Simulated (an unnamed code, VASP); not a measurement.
**TiN: VASP beside the unnamed code**

```xyz
2
Lattice="0.0000 2.0859 2.0859 2.0859 0.0000 2.0859 2.0859 2.0859 0.0000" Properties=species:S:1:pos:R:3 pbc="T T T"
Ti    0.0000    0.0000    0.0000
N     2.0859    2.0859    2.0859
```

Alike in both runs: task relaxation of cell and atoms; functional LDA; k mesh 14 × 14 × 14; occupations gaussian, width 0.1 eV; no spin polarisation.

```csv
,VASP,unnamed code
version,VASP 6.6.1,unnamed code
potentials or method,"VASP PAW LDA potentials, release 64 (Ti_sv, N), cutoff 600 eV","scalar-relativistic, plane waves, PAW"
valence electrons in the cell,17,17
```

|  | VASP | unnamed code | unnamed code less VASP |
| --- | --- | --- | --- |
| gap on the k mesh at the Fermi level, each at its own relaxed structure (eV) | none | none | - |
| relaxed volume (Å³/atom) | 9.10 | 9.08 | -0.027 |
| relaxed cell length with the largest relative difference (Å) | 2.953 | 2.950 | -0.0030 |

LDA's correlation is that of Perdew and Zunger in VASP and of Perdew and Wang (1992) in the unnamed code. A gap of «none» marks a metal or a gap that the smearing closes.

Run times:

|  | VASP | unnamed code |
| --- | --- | --- |
| wall time | not given | 2.4 s |
| run on | 1 core | 4 threads |
| processor | AMD EPYC 7R13 | Arm Neoverse V1 |
| launch command | `mpirun -np 1 vasp_std > vasp.out` | `dft run input.yaml --threads 4 --pin off --max-ram 10240MiB --backend cpu --events-out ev --progress --plain --runs-dir out` |

Each time is that of a single run on a shared host, so it is rough. The unnamed code's time covers its whole relaxation, of 3 steps. The unnamed code was a development build.
